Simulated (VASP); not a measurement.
# TiC in VASP: relaxation of the atoms with PBEsol

Aim: the relaxation of the atoms of TiC with PBEsol.

Everything below comes from runs of VASP 6.6.1. Logs are shortened: lines on timing, memory, paths and dates and some standing lists are left out, and cuts for length are marked.

**1. The cell of the first run**

The cell holds a slab with vacuum, 12 atoms: a = 3.060 Å, b = 3.060 Å, c = 28.820 Å, α = 90.00°, β = 90.00°, γ = 90.00°.

**2. Relaxation of the atoms, PBEsol**

Input file INCAR:

```
SYSTEM = TiC
  ALGO = Normal
  DIPOL = 0.5 0.5 0.500
  EDIFF = 1E-6
  EDIFFG = -0.04
  ENCUT = 520
  GGA = PS
  IBRION = 2
  IDIPOL = 3
  ISIF = 2
  ISMEAR = 0
  KPAR = 2
  LASPH = .TRUE.
  LCHARG = .FALSE.
  LDIPOL = .TRUE.
  LREAL = .FALSE.
  LWAVE = .FALSE.
  NELM = 80
  NSW = 60
  PREC = Accurate
  SIGMA = 0.1
```

Input file KPOINTS:

```
k-points
0
G
  8 8 1
  0 0 0
```

Input file POSCAR:

```
TiC
1.0
    3.0603581500      0.0000000000      0.0000000000
    0.0000000000      3.0603581500      0.0000000000
    0.0000000000      0.0000000000     28.8199998104
Ti C
6 6
Selective dynamics
Direct
    0.5000000000      0.5000000000      0.3122831388  F F F
    0.0000000000      0.0000000000      0.3873698793  F F F
    0.5000000000      0.5000000000      0.4624566298  F F F
    0.0000000000      0.0000000000      0.5375433702  T T T
    0.5000000000      0.5000000000      0.6126301207  T T T
    0.0000000000      0.0000000000      0.6877168612  T T T
    0.0000000000      0.0000000000      0.3122831388  F F F
    0.5000000000      0.5000000000      0.3873698793  F F F
    0.0000000000      0.0000000000      0.4624566298  F F F
    0.5000000000      0.5000000000      0.5375433702  T T T
    0.0000000000      0.0000000000      0.6126301207  T T T
    0.5000000000      0.5000000000      0.6877168612  T T T
```

Potentials or basis: VASP PAW PBE potentials, release 64 (Ti_sv, C).

Command:

```sh
$ cat potpaw_PBE.64/Ti_sv/POTCAR potpaw_PBE.64/C/POTCAR > POTCAR
$ mpirun -np 2 vasp_std > vasp.out
```

OUTCAR:

```text
SYSTEM = TiC
   EDIFF = 1E-6
   EDIFFG = -0.04
   ENCUT = 520
   GGA = PS
   IBRION = 2
   ISIF = 2
   ISMEAR = 0
   LASPH = .TRUE.
   LREAL = .FALSE.
   NELM = 80
   NSW = 60
   PREC = Accurate

 ion  position               nearest neighbor table
   1  0.500  0.500  0.312-   8 2.16   7 2.16   7 2.16   7 2.16   7 2.16
   2  0.000  0.000  0.387-   7 2.16   8 2.16   8 2.16   8 2.16   8 2.16   9 2.16
   3  0.500  0.500  0.462-  10 2.16   9 2.16   9 2.16   9 2.16   9 2.16   8 2.16
   4  0.000  0.000  0.538-   9 2.16  10 2.16  10 2.16  10 2.16  10 2.16  11 2.16
   5  0.500  0.500  0.613-  12 2.16  11 2.16  11 2.16  11 2.16  11 2.16  10 2.16
   6  0.000  0.000  0.688-  11 2.16  12 2.16  12 2.16  12 2.16  12 2.16
   7  0.000  0.000  0.312-   2 2.16   1 2.16   1 2.16   1 2.16   1 2.16
   8  0.500  0.500  0.387-   1 2.16   2 2.16   2 2.16   2 2.16   2 2.16   3 2.16
   9  0.000  0.000  0.462-   4 2.16   3 2.16   3 2.16   3 2.16   3 2.16   2 2.16
  10  0.500  0.500  0.538-   3 2.16   4 2.16   4 2.16   4 2.16   4 2.16   5 2.16
  11  0.000  0.000  0.613-   6 2.16   5 2.16   5 2.16   5 2.16   5 2.16   4 2.16
  12  0.500  0.500  0.688-   5 2.16   6 2.16   6 2.16   6 2.16   6 2.16

  LATTYP: Found a simple tetragonal cell.
 ALAT       =     3.0603581500
 C/A-ratio  =     9.4171983793

  Lattice vectors:

 A1 = (   3.0603581500,   0.0000000000,   0.0000000000)
 A2 = (   0.0000000000,   3.0603581500,   0.0000000000)
 A3 = (   0.0000000000,   0.0000000000,  28.8199998104)

Analysis of symmetry for initial positions (statically):
=====================================================================
 Subroutine PRICEL returns:
 Original cell was already a primitive cell.

 Routine SETGRP: Setting up the symmetry group for a
 simple tetragonal supercell.

 Subroutine GETGRP returns: Found 16 space group operations
 (whereof  8 operations were pure point group operations)
 out of a pool of 16 trial point group operations.

The static configuration has the point symmetry C_4v.
 The point group associated with its full space group is D_4h.

Analysis of symmetry for dynamics (positions and initial velocities):
=====================================================================
 Subroutine PRICEL returns:
 Original cell was already a primitive cell.

 Routine SETGRP: Setting up the symmetry group for a
 simple tetragonal supercell.

 Subroutine GETGRP returns: Found 16 space group operations
 (whereof  8 operations were pure point group operations)
 out of a pool of 16 trial point group operations.

The dynamic configuration has the point symmetry C_4v.
 The point group associated with its full space group is D_4h.

Analysis of constrained symmetry for selective dynamics:
=====================================================================
 Subroutine PRICEL returns:
 Original cell was already a primitive cell.

 Routine SETGRP: Setting up the symmetry group for a
 simple tetragonal supercell.

 Subroutine GETGRP returns: Found  8 space group operations
 (whereof  8 operations were pure point group operations)
 out of a pool of 16 trial point group operations.

The constrained configuration has the point symmetry C_4v.

 Subroutine INISYM returns: Found  8 space group operations
 (whereof  8 operations are pure point group operations),
 and found     1 'primitive' translations

----------------------------------------------------------------------------------------

                                     Primitive cell

  volume of cell :     269.9221

  direct lattice vectors                    reciprocal lattice vectors
     3.060358150  0.000000000  0.000000000     0.326759141  0.000000000  0.000000000
     0.000000000  3.060358150  0.000000000     0.000000000  0.326759141  0.000000000
     0.000000000  0.000000000 28.819999810     0.000000000  0.000000000  0.034698127

  length of vectors
     3.060358150  3.060358150 28.819999810     0.326759141  0.326759141  0.034698127
[... 76 lines left out ...]
   dimension x,y,z NGX =    24 NGY =   24 NGZ =  216
   dimension x,y,z NGXF=    48 NGYF=   48 NGZF=  432
   ions per type =               6   6
   NGX,Y,Z   is equivalent  to a cutoff of  13.04, 13.04, 12.46 a.u.
   NGXF,Y,Z  is equivalent  to a cutoff of  26.07, 26.07, 24.92 a.u.
 SYSTEM =  TiC
   PREC   = accura    normal or accurate (medium, high low for compatibility)
   ISTART =      0    job   : 0-new  1-cont  2-samecut
   ICHARG =      2    charge: 1-file 2-atom 10-const
   ISPIN  =      1    spin polarized calculation?
   LNONCOLLINEAR =      F non collinear calculations
   LSORBIT =      F    spin-orbit coupling
   LASPH  =      T    aspherical Exc in radial PAW
   ENCUT  =  520.0 eV  38.22 Ry    6.18 a.u.   5.69  5.69 53.59*2*pi/ulx,y,z
   NELM   =     80;   NELMIN=  2; NELMDL= -5     # of ELM steps
   EDIFF  = 0.1E-05   stopping-criterion for ELM
   LREAL  =      F    real-space projection
   EDIFFG = -.4E-01   stopping-criterion for IOM
   NSW    =     60    number of steps for IOM
   IBRION =      2    ionic relax: 0-MD 1-quasi-New 2-CG
   NFREE  =      1    steps in history (QN), initial steepest desc. (CG)
   ISIF   =      2    stress and relaxation
   ISYM   =      2    0-nonsym 1-usesym 2-fastsym
   POTIM  = 0.5000    time-step for ionic-motion
   TEBEG  =    0.0;   TEEND  =   0.0 temperature during run
   PSTRESS=    0.0 pullay stress
   NELECT =      96.0000    total number of electrons
   NUPDOWN=      -1.0000    fix difference up-down
   EMIN   =  10.00;   EMAX   =-10.00  energy-range for DOS
   EFERMI =   0.00;   METHOD = LEGACY
   ISMEAR =     0;   SIGMA  =   0.10  broadening in eV -4-tet -1-fermi 0-gaus
   EFERMI_NEDOS =   21; number of points for ismear=-14 and -15
   IALGO  =     38    algorithm
   IMIX   =      4    mixing-type and parameters
     AMIX     =   0.40;   BMIX     =  1.00
     AMIX_MAG =   1.60;   BMIX_MAG =  1.00
  volume/ion in A,a.u.               =      22.49       151.79
  Fermi-wavevector in a.u.,A,eV,Ry     =   1.159896  2.191886 18.304719  1.345359
  Thomas-Fermi vector in A             =   2.296484
   LORBIT       =      0    0 simple, 1 ext, 2 COOP (PROOUT), +10 PAW based schemes
   GGA     = PS    functional components
   LHFCALC =     F    Hartree Fock is set to
   AEXX    =    0.0000 exact exchange contribution
   IVDW    =     0    specifies the selected vdW correction
   LEPSILON=     F    determine dielectric tensor
   LRPA    =     F    only Hartree local field effects (RPA)
 conjugate gradient relaxation of ions
 non-spin polarized calculation
 Gauss-broadening in eV      SIGMA  =   0.10
  energy-cutoff  :      520.00
  volume of cell :      269.92
 maximum number of plane-waves:      7332
 NGX is ok and might be reduce to    24

--------------------------------------- Ionic step        1  -------------------------------------------

 number of electron      96.0000027 magnetization

 Free energy of the ion-electron system (eV)
  ---------------------------------------------------
  ext. energy  EPLUGINS =         0.00000000
  ---------------------------------------------------
  free energy    TOTEN  =      -116.34236964 eV

  energy without entropy =     -116.33394425  energy(sigma->0) =     -116.33815695

------------------------ aborting loop because EDIFF is reached ----------------------------------------

 vacuum level on the upper side and lower side of the slab       (xc-potential included)        -0.227        -0.227

  FORCE on cell =-STRESS in cart. coord.  units (eV):
  Direction    XX          YY          ZZ          XY          YZ          ZX
  --------------------------------------------------------------------------------------
  -------------------------------------------------------------------------------------
  Total       -8.9949436     -8.9949436     -6.2374643      0.0000000      0.0000000      0.0000000
  in kB      -53.3913063    -53.3913063    -37.0237304      0.0000000      0.0000000      0.0000000
  external PRESSURE =     -47.9354477 kB  Pullay stress =       0.0000000 kB
[... 27 lines left out ...]
  FREE ENERGIE OF THE ION-ELECTRON SYSTEM (eV)
  ---------------------------------------------------
  free  energy   TOTEN  =      -116.3423696385 eV

  energy  without entropy=     -116.3339442529  energy(sigma->0) =     -116.33815695

 dipolmoment           0.000000      0.000000     -0.048289 electrons x Angstroem

--------------------------------------- Ionic step        2  -------------------------------------------

 number of electron      96.0000028 magnetization

------------------------ aborting loop because EDIFF is reached ----------------------------------------
[... 81 lines left out ...]
  FREE ENERGIE OF THE ION-ELECTRON SYSTEM (eV)
  ---------------------------------------------------
  free  energy   TOTEN  =      -116.4375659042 eV

  energy  without entropy=     -116.4292008885  energy(sigma->0) =     -116.43338340

[... ionic steps 4 to 9 ...]

--------------------------------------- Ionic step       10  -------------------------------------------

 number of electron      96.0000024 magnetization

------------------------ aborting loop because EDIFF is reached ----------------------------------------
[... 87 lines left out ...]
--------------------------------------- Ionic step       12  -------------------------------------------

 number of electron      96.0000029 magnetization

 dipolmoment           0.000000      0.000000      0.019797 electrons x Angstroem

 Free energy of the ion-electron system (eV)
  ---------------------------------------------------
  ext. energy  EPLUGINS =         0.00000000
  ---------------------------------------------------
  free energy    TOTEN  =      -116.45381531 eV

  energy without entropy =     -116.44570909  energy(sigma->0) =     -116.44976220

 E-fermi :   1.7815     XC(G=0):  -6.3903

 val. band max:        1.7768661145   @ k =   0.2500   0.2500   0.0000
 cond. band min:       1.8482094863   @ k =   0.0000   0.0000   0.0000
 fundamental gap:      0.0713433718
 Fermi energy:         1.7815235878

 k-point     1 :       0.0000    0.0000    0.0000
  band No.  band energies     occupation
      1     -54.5443      2.00000
      2     -54.4948      2.00000
      3     -54.4578      2.00000
      4     -54.4258      2.00000
      5     -54.4041      2.00000
      6     -54.3199      2.00000
[... 889 lines left out ...]
     56       4.7524      0.00000
     57       4.8097      0.00000

------------------------ aborting loop because EDIFF is reached ----------------------------------------

 vacuum level on the upper side and lower side of the slab       (xc-potential included)         0.067        -0.344

  FORCE on cell =-STRESS in cart. coord.  units (eV):
  Direction    XX          YY          ZZ          XY          YZ          ZX
  --------------------------------------------------------------------------------------
  -------------------------------------------------------------------------------------
  Total       -8.3397775     -8.3397775     -2.7779394      0.0000000      0.0000000      0.0000000
  in kB      -49.5024351    -49.5024351    -16.4890206      0.0000000      0.0000000      0.0000000
  external PRESSURE =     -38.4979636 kB  Pullay stress =       0.0000000 kB
[... 27 lines left out ...]
  FREE ENERGIE OF THE ION-ELECTRON SYSTEM (eV)
  ---------------------------------------------------
  free  energy   TOTEN  =      -116.4538153132 eV

  energy  without entropy=     -116.4457090950  energy(sigma->0) =     -116.44976220

 reached required accuracy - stopping structural energy minimisation

 vacuum level on the upper side and lower side of the slab         6.258         5.834
```

Wall time 24 min (2 MPI ranks of Intel Xeon Platinum 8488C (Sapphire Rapids), shared host); peak memory 0.45 GiB.

Results:

- Free energy: -116.4538 eV
- Energy gained by relaxing: 9.3 meV/atom
- Ionic steps: 12
- Band gap on the k mesh: zero (bands 48 and 49 overlap by 0.53 eV)

Step by step:
```
step  energy change (eV)  largest force on free atoms (eV/Å)  pressure (GPa)
   1              0.0000                              1.6711           -4.79
   2             -0.0947                              0.2896           -4.48
   3             -0.0952                              0.2173           -4.51
   4             -0.0986                              0.1206           -4.47
   5             -0.1003                              0.1620           -4.40
   6             -0.1033                              0.1241           -4.31
   7             -0.1069                              0.2442           -4.09
   8             -0.1094                              0.1174           -4.02
   9             -0.1105                              0.0594           -3.94
  10             -0.1111                              0.0427           -3.90
  11             -0.1113                              0.0425           -3.86
  12             -0.1114                              0.0151           -3.85
```

Final structure:
```
CELL_PARAMETERS angstrom
3.06036 0.00000 0.00000
0.00000 3.06036 0.00000
0.00000 0.00000 28.82000
ATOMIC_POSITIONS crystal
Ti 0.50000 0.50000 0.31228
Ti 0.00000 0.00000 0.38737
Ti 0.50000 0.50000 0.46246
Ti 0.00000 0.00000 0.53649
Ti 0.50000 0.50000 0.61018
Ti 0.00000 0.00000 0.68257
C 0.00000 0.00000 0.31228
C 0.50000 0.50000 0.38737
C 0.00000 0.00000 0.46246
C 0.50000 0.50000 0.53700
C 0.00000 0.00000 0.61126
C 0.50000 0.50000 0.68648
```

Levels at points of the mesh, in eV from the Fermi level:
| k point | band 46 | band 47 | band 48 | band 49 | band 50 | band 51 |
| --- | --- | --- | --- | --- | --- | --- |
| (0.00, 0.00, 0.00) | -0.08 | 0.07 | 0.07 | 0.35 | 0.47 | 0.47 |
| (0.50, 0.00, 0.00) | -2.23 | -2.11 | -2.10 | 2.26 | 2.26 | 2.30 |
| (0.50, 0.50, 0.00) | -0.83 | -0.46 | -0.46 | 0.14 | 0.30 | 1.01 |

Caveat: the PAW data sets were made with another functional, which shifts forces and pressure a little.

The gap in the log of VASP goes by the Fermi energy; the results here count the filled bands.